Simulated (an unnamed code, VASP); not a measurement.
**One calculation of HW4Se8F, two programs**

```
W Se F H
1.0
     6.64000    0.00000    0.00000
    -3.32000    5.75041    0.00000
     0.00000    0.00000   14.15000
W Se F H
4 8 1 1
Direct
  0.00239 0.00120 0.17463
  0.99739 0.49870 0.17848
  0.50000 0.00375 0.17815
  0.50000 0.49625 0.17815
  0.33309 0.16655 0.29791
  0.33596 0.16798 0.05755
  0.32973 0.66486 0.29767
  0.32968 0.66484 0.05909
  0.83476 0.17032 0.29897
  0.83363 0.17153 0.05749
  0.83476 0.66444 0.29897
  0.83363 0.66210 0.05749
  0.66628 0.33314 0.41194
  0.66869 0.83435 0.17999
```

Alike in both runs: functional PBE; dispersion D3(BJ); k mesh 3 × 3 × 1; occupations gaussian, width 0.02 eV; no spin polarisation.

The unnamed code relaxed the structure, and its values are those at the end. VASP's run is a single point on that final structure, the one shown.

|  | VASP | unnamed code |
| --- | --- | --- |
| version | VASP 6.6.1 | unnamed code |
| potentials or method | VASP PAW PBE potentials, release 64 (W_sv, Se, F, H) | scalar-relativistic, plane waves, PAW |
| plane-wave cutoff (eV) | 520 | 420 |
| valence electrons in the cell | 112 | 192 |

|  | VASP | unnamed code | unnamed code less VASP |
| --- | --- | --- | --- |
| rms of the force components (eV/Å) | 0.020 | 0.003 | -0.0171 |

VASP's potentials hold 112 valence electrons a cell and the unnamed code's 192, so a difference there can come from the potentials and not from the codes.

Spin-orbit coupling is off throughout.

How long it took:

- unnamed code: 78 s of wall time on 4 threads of an Arm Neoverse V2, started by `dft run input.yaml --threads 4 --pin off --max-ram 10240MiB --backend cpu --events-out ev --progress --plain --runs-dir out`.

Each time is that of a single run on a shared host, so it is rough. The unnamed code's time covers its whole relaxation, of 13 steps. The unnamed code was a development build. These times show the scale of the cost.
